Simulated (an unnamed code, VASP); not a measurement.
**Li2YZnC6N6 in VASP and in the unnamed code**

```
CELL_PARAMETERS angstrom
0.00000 5.29700 5.29700
5.29700 0.00000 5.29700
5.29700 5.29700 0.00000
ATOMIC_POSITIONS crystal
Li 0.25000 0.25000 0.25000
Li 0.75000 0.75000 0.75000
Y 0.50000 0.50000 0.50000
Zn 0.00000 0.00000 0.00000
C 0.81905 0.18095 0.18095
C 0.18095 0.81905 0.18095
C 0.18095 0.18095 0.81905
C 0.18095 0.81905 0.81905
C 0.81905 0.18095 0.81905
C 0.81905 0.81905 0.18095
N 0.70861 0.29139 0.29139
N 0.29139 0.70861 0.29139
N 0.29139 0.29139 0.70861
N 0.29139 0.70861 0.70861
N 0.70861 0.29139 0.70861
N 0.70861 0.70861 0.29139
```

Alike in both runs: task relaxation of cell and atoms; functional PBE; k mesh 4 × 4 × 4; occupations gaussian, width 0.1 eV; no spin polarisation.

```csv
,VASP,unnamed code
version,VASP 6.6.1,unnamed code
potentials or method,"VASP PAW PBE potentials, release 64 (Li_sv, Y_sv, Zn, C, N), cutoff 600 eV","scalar-relativistic, plane waves, PAW"
valence electrons in the cell,83,83
```

```csv
,VASP,unnamed code,unnamed code less VASP
"gap on the k mesh at the Fermi level, each at its own relaxed structure (eV)",none,none,-
relaxed volume (Å³/atom),23.80,23.76,-0.035
relaxed length of the cell vector where the two differ most in proportion (Å),8.135,8.132,-0.0040
```

A gap of «none» marks a metal or a gap that the smearing closes.

Noted on VASP's run: the cutoff is under 1.25 times that of the potentials, so the pressure is a little rough; the standard files for N, O and F lose accuracy on very short bonds; the volume moved by over 15 %.

Cost of the runs:

- unnamed code: 63 s of wall time on 1 thread of an Intel Xeon 6975P-C (Granite Rapids), started by `dft run input.yaml --threads 1 --pin off --max-ram 2560MiB --backend cpu --events-out ev --progress --plain --runs-dir out`.

Each time is that of a single run on a host shared with other jobs, which can slow it. The unnamed code's time covers its whole relaxation, of 10 steps. The unnamed code was a development build.
